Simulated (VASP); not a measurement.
Crystal: BP.

```
CELL_PARAMETERS angstrom
0.00000 2.28403 2.28403
2.28403 0.00000 2.28403
2.28403 2.28403 0.00000
ATOMIC_POSITIONS crystal
P 0.75000 0.75000 0.75000
B 0.00000 0.00000 0.00000
```

| Property | Result |
| --- | --- |
| Program | VASP 6.6.1 |
| Task | relaxation of cell and atoms |
| Functional | MS2 |
| Potentials or basis | VASP PAW PBE potentials, release 64 (P, B) |
| Cutoff | 480 eV |
| k mesh | 7 × 7 × 7 |
| Occupations | gaussian, width 0.03 eV |
| Spin | no spin polarisation |

At the start: pressure -5.1 GPa; volume 11.92 Å³/atom.

Where does the relaxation end?

Over 4 steps the energy falls by 5.7 meV/atom and the volume is 11.56 Å³/atom (-3.0 %); space group F-43m (No. 216, to 0.1 Å) before and after.

The path:
```csv
step,energy change (eV),largest force (eV/Å),pressure (GPa),volume (Å³)
1,0.0000,0.0000,-5.10,23.83
2,-0.0038,0.0000,4.59,22.55
3,-0.0117,0.0000,0.00,23.11
4,-0.0114,0.0000,-0.01,23.11
```

Final structure:
```
P B
1.0
     0.00000    2.26088    2.26088
     2.26088    0.00000    2.26088
     2.26088    2.26088    0.00000
P B
1 1
Cartesian
  3.3913 3.3913 3.3913
  0.0000 0.0000 0.0000
```

Where two steps share one volume, the run began anew on that cell with a basis built for it.

Caveat: the PAW data sets were made with another functional, which shifts forces and pressure a little.

Run time: the MS2 cell relaxation behind this (2 atoms in its input) took 76 s on one MPI rank of Intel Xeon Platinum 8259CL (Skylake/Cascade Lake). Command: `mpirun -np 1 vasp_std > vasp.out`. The host was shared with other jobs.
